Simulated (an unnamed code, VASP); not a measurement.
## BN in VASP and in the unnamed code

Contents of INCAR:

```
SYSTEM = BN
PREC     = Accurate       ! precision mode
ENCUT    = 600            ! plane-wave cutoff, eV
EDIFF    = 1E-6           ! SCF threshold, eV
ISMEAR   = 0              ! smearing method
SIGMA    = 0.05           ! smearing width, eV
LREAL    = .FALSE.        ! projectors in reciprocal space
LASPH    = .TRUE.         ! aspherical terms in the spheres
NELM     = 120            ! most SCF steps
ALGO     = Normal         ! electronic algorithm
ISIF     = 2              ! what is computed and relaxed
LWAVE    = .FALSE.        ! write WAVECAR
LCHARG   = .TRUE.         ! write CHGCAR
GGA      = PE             ! functional
LELF     = .TRUE.         ! ELF
LVHAR    = .TRUE.       
NBANDS   = 36             ! bands
GGA_COMPAT= .FALSE.
```

The input KPOINTS:

```
regular mesh
0
G
  10 10 2
  0 0 0
```

POSCAR

```
BN
1.0
    1.8120810294     -1.8120810294      0.0000000000
    1.8120810294      0.0000000000     -1.8120810294
    7.8523511274      7.0469817810      6.8456394444
B N
6 6
Direct
    0.9560222222     -0.0879555556      0.3958000000
    0.3078740741      0.2824148148      0.2291333333
    0.6041703704      0.5416740741      0.5624666667
    0.9004666667      0.8009333333      0.8958000000
    0.2523185185      0.1713037037      0.7291333333
    0.6597259259      0.6527851852      0.0624666667
    0.6180592593      0.5694518519      0.4374666667
    0.9699111111      0.9398222222      0.2708000000
    0.2662074074      0.1990814815      0.6041333333
    0.5625037037      0.4583407407      0.9374666667
   -0.0856444444     -0.1712888889      0.7708000000
    0.3217629630      0.3101925926      0.1041333333
```

Input for the unnamed code:

```yaml
crystal:
  lattice:
    - [1.8120810294, -1.8120810294, 0.0]
    - [1.8120810294, 0.0, -1.8120810294]
    - [7.8523511274, 7.046981781, 6.8456394444]
  atoms:
    - { symbol: B, position: [0.9560222222, -0.0879555556, 0.3958] }
    - { symbol: B, position: [0.3078740741, 0.2824148148, 0.2291333333] }
    - { symbol: B, position: [0.6041703704, 0.5416740741, 0.5624666667] }
    - { symbol: B, position: [0.9004666667, 0.8009333333, 0.8958] }
    - { symbol: B, position: [0.2523185185, 0.1713037037, 0.7291333333] }
    - { symbol: B, position: [0.6597259259, 0.6527851852, 0.0624666667] }
    - { symbol: "N", position: [0.6180592593, 0.5694518519, 0.4374666667] }
    - { symbol: "N", position: [0.9699111111, 0.9398222222, 0.2708] }
    - { symbol: "N", position: [0.2662074074, 0.1990814815, 0.6041333333] }
    - { symbol: "N", position: [0.5625037037, 0.4583407407, 0.9374666667] }
    - { symbol: "N", position: [-0.0856444444, -0.1712888889, 0.7708] }
    - { symbol: "N", position: [0.321762963, 0.3101925926, 0.1041333333] }
basis:
  ecutwfc: 520.0
kpoints:
  mp_grid: { grid: [10, 10, 2] }
hamiltonian:
  xc: pbe
  pseudopotentials: { kind: paw, paw: { folder: soft_1 } }
scf:
  occupations: { method: gaussian, width: 0.05 }
output:
  forces: true
  stress: true
  eigenvalues: true
```

Alike in both runs: task single point; functional PBE; k mesh 10 × 10 × 2; occupations gaussian, width 0.05 eV; no spin polarisation.

|  | VASP | unnamed code |
| --- | --- | --- |
| version | VASP 6.6.1 | unnamed code |
| potentials or method | VASP PAW PBE potentials, release 64 (B, N) | scalar-relativistic, plane waves, PAW |
| plane-wave cutoff (eV) | 600 | 520 |
| valence electrons in the cell | 48 | 48 |

```csv
,VASP,unnamed code,unnamed code less VASP
gap on the k mesh at the Fermi level (eV),3.06,3.07,+0.005
least direct gap on the mesh (eV),4.27,4.28,+0.008
pressure (GPa),1.0,0.8,-0.11
"traceless stress, the component that is largest in VASP (GPa)",-18.61,-18.60,+0.009
rms of the force components (eV/Å),0.841,0.842,+0.0010
```

Atom by atom the forces differ by 0.003 eV/Å (rms over components).

Run times:

|  | VASP | unnamed code |
| --- | --- | --- |
| wall time | not given | 33 s |
| run on | 1 core | 2 threads |
| processor | virtual AMD Turin | Arm Neoverse N1 |
| launch command | `mpirun -np 1 vasp_std > vasp.out` | `dft run input.yaml --threads 2 --pin off --max-ram 4096MiB --backend cpu --events-out ev --progress --plain --runs-dir out` |

Each run was timed once on a host shared with other jobs, which can slow it. A run may also have computed things that aren't shown. The unnamed code was a development build.
